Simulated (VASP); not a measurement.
# Ru (Fd-3m) in VASP: relaxation of cell and atoms with PBEsol

Aim: the relaxation of cell and atoms of Ru with PBEsol.

Program: VASP 6.6.1. These are calculated values, not measurements. Logs are shortened: lines on timing, memory, paths and dates and some standing lists are left out, and cuts for length are marked.

## (1) The cell of the first run

Symmetry: Fd-3m, No. 227, cubic system. The conventional cell has a = 5.388 Å, b = 5.388 Å, c = 5.388 Å, α = 90.00°, β = 90.00°, γ = 90.00°. Ru (site symmetry -43m) has 4 Ru at 2.33 Å within 3.1 Å.

This isn't the form of Ru at room conditions, which is hcp.

## (2) Relaxation of cell and atoms, PBEsol

Input file INCAR:

```
PREC = Accurate
ENCUT = 600
EDIFF = 1E-6
ISMEAR = 0
SIGMA = 0.1
LREAL = F
LASPH = T
NELM = 60
ALGO = Fast
ISIF = 3
LWAVE = F
LCHARG = F
GGA = PS
IBRION = 2
NSW = 80
EDIFFG = -0.01
```

Input file KPOINTS:

```
Automatic mesh
0
Gamma
  14 14 14
```

Input file POSCAR:

```
Ru
1.0
    0.0000000000      2.6941161217      2.6941161217
    2.6941161217      0.0000000000      2.6941161217
    2.6941161217      2.6941161217      0.0000000000
Ru
2
Direct
    0.0000000000      0.0000000000      0.0000000000
    0.2500000000      0.2500000000      0.2500000000
```

Potentials or basis: VASP PAW PBE potentials, release 64 (Ru_pv).

Run with:

```
$ cat potpaw_PBE.64/Ru_pv/POTCAR > POTCAR
$ mpirun -np 1 vasp_std > vasp.out
```

OUTCAR:

```text
PREC = Accurate
   ENCUT = 600
   EDIFF = 1E-6
   ISMEAR = 0
   LREAL = F
   LASPH = T
   NELM = 60
   ISIF = 3
   GGA = PS
   IBRION = 2
   NSW = 80
   EDIFFG = -0.01

 ion  position               nearest neighbor table
   1  0.000  0.000  0.000-   2 2.33   2 2.33   2 2.33   2 2.33
   2  0.250  0.250  0.250-   1 2.33   1 2.33   1 2.33   1 2.33

  LATTYP: Found a face centered cubic cell.
 ALAT       =     5.3882322434

  Lattice vectors:

 A1 = (   0.0000000000,   2.6941161217,   2.6941161217)
 A2 = (   2.6941161217,   0.0000000000,   2.6941161217)
 A3 = (   2.6941161217,   2.6941161217,   0.0000000000)

Analysis of symmetry for initial positions (statically):
=====================================================================
 Subroutine PRICEL returns:
 Original cell was already a primitive cell.

 Routine SETGRP: Setting up the symmetry group for a
 face centered cubic supercell.

 Subroutine GETGRP returns: Found 48 space group operations
 (whereof 24 operations were pure point group operations)
 out of a pool of 48 trial point group operations.

The static configuration has the point symmetry T_d .
 The point group associated with its full space group is O_h .

Analysis of symmetry for dynamics (positions and initial velocities):
=====================================================================
 Subroutine PRICEL returns:
 Original cell was already a primitive cell.

 Routine SETGRP: Setting up the symmetry group for a
 face centered cubic supercell.

 Subroutine GETGRP returns: Found 48 space group operations
 (whereof 24 operations were pure point group operations)
 out of a pool of 48 trial point group operations.

The dynamic configuration has the point symmetry T_d .
 The point group associated with its full space group is O_h .

 Subroutine INISYM returns: Found 48 space group operations
 (whereof 24 operations are pure point group operations),
 and found     1 'primitive' translations

----------------------------------------------------------------------------------------

                                     Primitive cell

  volume of cell :      39.1092

  direct lattice vectors                    reciprocal lattice vectors
     0.000000000  2.694116122  2.694116122    -0.185589625  0.185589625  0.185589625
     2.694116122  0.000000000  2.694116122     0.185589625 -0.185589625  0.185589625
[... 90 lines left out ...]
   NFREE  =      1    steps in history (QN), initial steepest desc. (CG)
   ISIF   =      3    stress and relaxation
   ISYM   =      2    0-nonsym 1-usesym 2-fastsym
   POTIM  = 0.5000    time-step for ionic-motion
   TEBEG  =    0.0;   TEEND  =   0.0 temperature during run
   PSTRESS=    0.0 pullay stress
   NELECT =      28.0000    total number of electrons
   NUPDOWN=      -1.0000    fix difference up-down
   EMIN   =  10.00;   EMAX   =-10.00  energy-range for DOS
   EFERMI =   0.00;   METHOD = LEGACY
   ISMEAR =     0;   SIGMA  =   0.10  broadening in eV -4-tet -1-fermi 0-gaus
   EFERMI_NEDOS =   21; number of points for ismear=-14 and -15
   IALGO  =     68    algorithm
   IMIX   =      4    mixing-type and parameters
     AMIX     =   0.40;   BMIX     =  1.00
     AMIX_MAG =   1.60;   BMIX_MAG =  1.00
  volume/ion in A,a.u.               =      19.55       131.96
  Fermi-wavevector in a.u.,A,eV,Ry     =   1.464540  2.767579 29.182824  2.144877
  Thomas-Fermi vector in A             =   2.580504
   LORBIT       =      0    0 simple, 1 ext, 2 COOP (PROOUT), +10 PAW based schemes
   GGA     = PS    functional components
   LHFCALC =     F    Hartree Fock is set to
   AEXX    =    0.0000 exact exchange contribution
   IVDW    =     0    specifies the selected vdW correction
   LEPSILON=     F    determine dielectric tensor
   LRPA    =     F    only Hartree local field effects (RPA)
 conjugate gradient relaxation of ions
 non-spin polarized calculation
 RMM-DIIS sequential band-by-band and
 Gauss-broadening in eV      SIGMA  =   0.10
  energy-cutoff  :      600.00
  volume of cell :       39.11
 maximum number of plane-waves:      1323
   NGX = 15   NGY = 15   NGZ = 15

--------------------------------------- Ionic step        1  -------------------------------------------

 number of electron      28.0000006 magnetization

 Free energy of the ion-electron system (eV)
  ---------------------------------------------------
  ext. energy  EPLUGINS =         0.00000000
  ---------------------------------------------------
  free energy    TOTEN  =       -17.59418781 eV

  energy without entropy =      -17.58583315  energy(sigma->0) =      -17.59001048

------------------------ aborting loop because EDIFF is reached ----------------------------------------

  FORCE on cell =-STRESS in cart. coord.  units (eV):
  Direction    XX          YY          ZZ          XY          YZ          ZX
  --------------------------------------------------------------------------------------
  -------------------------------------------------------------------------------------
  Total        0.1230601      0.1230601      0.1230601      0.0000000      0.0000000      0.0000000
  in kB        5.0413738      5.0413738      5.0413738      0.0000000      0.0000000      0.0000000
  external PRESSURE =       5.0413738 kB  Pullay stress =       0.0000000 kB
[... 59 lines left out ...]
--------------------------------------- Ionic step        3  -------------------------------------------

 number of electron      28.0000007 magnetization

 Free energy of the ion-electron system (eV)
  ---------------------------------------------------
  ext. energy  EPLUGINS =         0.00000000
  ---------------------------------------------------
  free energy    TOTEN  =       -17.59435788 eV

  energy without entropy =      -17.58596873  energy(sigma->0) =      -17.59016331

 E-fermi :   7.2735     XC(G=0): -11.7085

 val. band max:        7.2632418802   @ k =  -0.4286   0.0714   0.0000
 cond. band min:       7.2863364405   @ k =   0.2857   0.1429   0.0000
 fundamental gap:      0.0230945603
 Fermi energy:         7.2734773500

 k-point     1 :       0.0000    0.0000    0.0000
  band No.  band energies     occupation
      1     -35.8929      2.00000
      2     -35.8929      2.00000
      3     -35.8929      2.00000
      4     -34.9306      2.00000
      5     -34.9306      2.00000
      6     -34.9306      2.00000
[... 481 lines left out ...]
      5     -34.8318      2.00000
      6     -34.8294      2.00000
[... 10 lines left out ...]
     17       9.4944      0.00000
     18      15.2365      0.00000

 [... further k-points ...]
[... 5 lines left out ...]
  --------------------------------------------------------------------------------------
  -------------------------------------------------------------------------------------
  Total        0.0079273      0.0079273      0.0079273      0.0000000     -0.0000000      0.0000000
  in kB        0.3238469      0.3238469      0.3238469      0.0000000     -0.0000000      0.0000000
  external PRESSURE =       0.3238469 kB  Pullay stress =       0.0000000 kB
[... 17 lines left out ...]
  FREE ENERGIE OF THE ION-ELECTRON SYSTEM (eV)
  ---------------------------------------------------
  free  energy   TOTEN  =       -17.5943578771 eV

  energy  without entropy=      -17.5859687334  energy(sigma->0) =      -17.59016331

 reached required accuracy - stopping structural energy minimisation
```

OSZICAR:

```text
N       E                     dE             d eps       ncg     rms          rms(c)
DAV:   1     0.306914680318E+03    0.30691E+03   -0.18574E+04  3744   0.178E+03
DAV:   2    -0.100920211206E+02   -0.31701E+03   -0.31073E+03  3968   0.493E+02
DAV:   3    -0.181837317502E+02   -0.80917E+01   -0.77746E+01  4322   0.798E+01
[... 25 lines left out ...]
RMM:   2    -0.175936893666E+02    0.20612E-01   -0.68728E-02  3745   0.240E+00    0.156E-01
RMM:   3    -0.175941337083E+02   -0.44434E-03   -0.74003E-03  3746   0.509E-01    0.120E-01
RMM:   4    -0.175943296223E+02   -0.19591E-03   -0.99929E-04  3749   0.246E-01    0.341E-02
RMM:   5    -0.175943562000E+02   -0.26578E-04   -0.31053E-04  3786   0.129E-01    0.970E-03
RMM:   6    -0.175943587304E+02   -0.25304E-05   -0.44845E-05  3781   0.452E-02    0.629E-03
RMM:   7    -0.175943578771E+02    0.85328E-06   -0.71263E-06  2743   0.197E-02
   3 F= -.17594358E+02 E0= -.17590163E+02  d E =-.170065E-03
```

CONTCAR:

```text
Ru
   1.00000000000000
     0.0000000000000000    2.6966345616036334    2.6966345616036334
     2.6966345616036334    0.0000000000000000    2.6966345616036334
     2.6966345616036334    2.6966345616036334    0.0000000000000000
  Ru
     2
Direct
     0.0000000000000000    0.0000000000000000    0.0000000000000000
     0.2500000000000000    0.2500000000000000    0.2500000000000000

  0.00000000E+00  0.00000000E+00  0.00000000E+00
  0.00000000E+00  0.00000000E+00  0.00000000E+00
```

Run time: 2.6 min. Hardware: 1 thread of Intel Xeon Platinum 8488C (Sapphire Rapids), shared host; peak memory 0.22 GiB.

Results:

```yaml
Free_energy: -17.5944 eV
Relaxed_volume: 19.61 Å³/atom
Relaxed_cell: a = 3.814 Å, b = 3.814 Å, c = 3.814 Å, α = 60.00°, β = 60.00°, γ = 60.00°
Space_group_after_relaxing_to_0.1_Å: Fd-3m (No. 227)
Energy_gained_by_relaxing: 0.1 meV/atom
Ionic_steps: 3
Pressure_after_relaxing: 0.0 GPa
Band_gap_on_the_k_mesh: zero (bands 14 and 15 overlap by 0.96 eV)
```

Step by step:
```tsv
step	energy change (eV)	largest force (eV/Å)	pressure (GPa)	volume (Å³)
1	0.0000	0.0000	0.50	39.11
2	0.0007	0.0000	-1.14	39.46
3	-0.0002	0.0000	0.03	39.22
```

Final structure:
```yaml
crystal:
  lattice:
    - [0.00000, 2.69663, 2.69663]
    - [2.69663, 0.00000, 2.69663]
    - [2.69663, 2.69663, 0.00000]
  atoms:
    - { symbol: Ru, position: [0.00000, 0.00000, 0.00000] }
    - { symbol: Ru, position: [0.25000, 0.25000, 0.25000] }
```

Caveat: the PAW data sets were made with another functional, which shifts forces and pressure a little.
